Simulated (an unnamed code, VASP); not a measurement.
BAs in VASP and in the unnamed code

```xyz
2
Lattice="3.3161 0.0000 0.0000 -1.6581 2.8718 0.0000 0.0000 0.0000 21.9600" Properties=species:S:1:pos:R:3 pbc="T T T"
B     0.0000    1.9146   14.3794
As    0.0000    0.0000   14.3461
```

Alike in both runs: task single point; functional PBEsol; k mesh 12 × 12 × 1; occupations gaussian, width 0.04 eV; no spin polarisation.

|  | VASP | unnamed code |
| --- | --- | --- |
| version | VASP 6.6.1 | unnamed code |
| potentials or method | VASP PAW PBE potentials, release 64 (B, As) | scalar-relativistic, plane waves, PAW |
| plane-wave cutoff (eV) | 420 | 420 |
| valence electrons in the cell | 8 | 18 |

VASP gave:

| Item | Value |
| --- | --- |
| gap on the k mesh at the Fermi level (eV) | 0.71 |
| least direct gap on the mesh (eV) | 0.71 |
| rms of the force components (eV/Å) | 0.021 |

Q: Which values does the unnamed code return?

A: gap on the k mesh at the Fermi level (eV): 0.72; least direct gap on the mesh (eV): 0.72; rms of the force components (eV/Å): 0.023.

VASP's potentials were made for PBE, not for PBEsol, and the unnamed code warns of the same on its side. Atom by atom the forces differ by 0.002 eV/Å (rms over components). The functional is the same, so the differences come from potentials, cutoffs and numerics. VASP's potentials hold 8 valence electrons a cell and the unnamed code's 18, so a difference there can come from the potentials and not from the codes. The unnamed code's warnings: xc potential rough in thin density.

Time and hardware:

|  | VASP | unnamed code |
| --- | --- | --- |
| wall time | not given | 4 s |
| run on | 1 core | 2 threads |
| processor | Intel Xeon 8259CL | Arm Neoverse V2 |
| launch command | `mpirun -np 1 vasp_std > vasp.out` | `dft run input.yaml --threads 2 --pin off --max-ram 5120MiB --backend cpu --events-out ev --progress --plain --runs-dir out` |

Each run was timed once on a shared host, so it is rough. A run may also have computed things that aren't shown. The unnamed code was a development build.
